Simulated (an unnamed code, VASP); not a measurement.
**One calculation of Zn2N, two programs**

INCAR

```
PREC = Accurate ; ENCUT = 520
EDIFF = 1E-6 ; ISMEAR = 0
SIGMA = 0.1 ; LREAL = F
LASPH = T ; NELM = 100
ALGO = Normal ; ISIF = 2
LWAVE = F ; LCHARG = F
GGA = PE ; NBANDS = 22
```

The input KPOINTS:

```
Automatic mesh
0
Gamma
  6 6 4
```

POSCAR

```
Zn2N
1.0
    3.2390000000      0.0000000000      0.0000000000
   -1.6195000000      2.8050562800      0.0000000000
    0.0000000000      0.0000000000      4.6808842400
Zn N
2 1
Direct
    0.0000000000      0.0000000000      0.0000000000
    0.3333333300      0.6666666700      0.5692483700
    0.0000000000      0.0000000000      0.4248129000
```

Input for the unnamed code:

```yaml
crystal:
  lattice:
    - [3.239, 0.0, 0.0]
    - [-1.6195, 2.80505628, 0.0]
    - [0.0, 0.0, 4.68088424]
  atoms:
    - { symbol: Zn, position: [0.0, 0.0, 0.0] }
    - { symbol: Zn, position: [0.33333333, 0.66666667, 0.56924837] }
    - { symbol: "N", position: [0.0, 0.0, 0.4248129] }
basis:
  ecutwfc: 420
kpoints:
  mp_grid: { grid: [6, 6, 4] }
hamiltonian:
  xc: pbe
scf:
  occupations: { method: gaussian, width: 0.1 }
  lower_state_search: "off"
output:
  forces: true
  stress: true
  eigenvalues: true
```

Alike in both runs: task single point; functional PBE; k mesh 6 × 6 × 4; occupations gaussian, width 0.1 eV; no spin polarisation.

|  | VASP | unnamed code |
| --- | --- | --- |
| version | VASP 6.6.1 | unnamed code |
| potentials or method | VASP PAW PBE potentials, release 64 (Zn, N), cutoff 520 eV | scalar-relativistic, plane waves, PAW |
| valence electrons in the cell | 29 | 29 |

|  | VASP | unnamed code | unnamed code less VASP |
| --- | --- | --- | --- |
| gap on the k mesh at the Fermi level (eV) | none | none | - |
| pressure (GPa) | -0.1 | -0.7 | -0.59 |
| traceless stress, the component that is largest in VASP (GPa) | -3.90 | -3.96 | -0.063 |
| rms of the force components (eV/Å) | 0.279 | 0.295 | +0.0161 |

Atom by atom the forces differ by 0.020 eV/Å (rms over components). A gap of «none» marks a metal or a gap that the smearing closes.

The k mesh is coarse, so the values compare programs but aren't converged.

Time and hardware:

|  | unnamed code | VASP |
| --- | --- | --- |
| wall time | 3.1 s | not given |
| run on | 1 thread | 1 core |
| processor | Arm Neoverse N1 | AMD EPYC 7R13 (Zen 3) |
| launch command | `dft run input.yaml --threads 1 --pin off --max-ram 2048MiB --backend cpu --events-out ev --progress --plain --runs-dir out` | `mpirun -np 1 vasp_std > vasp.out` |

Each run was timed once on a shared host, so it is rough. A run may also have computed things that aren't shown. The unnamed code was a development build. These times show the scale of the cost.
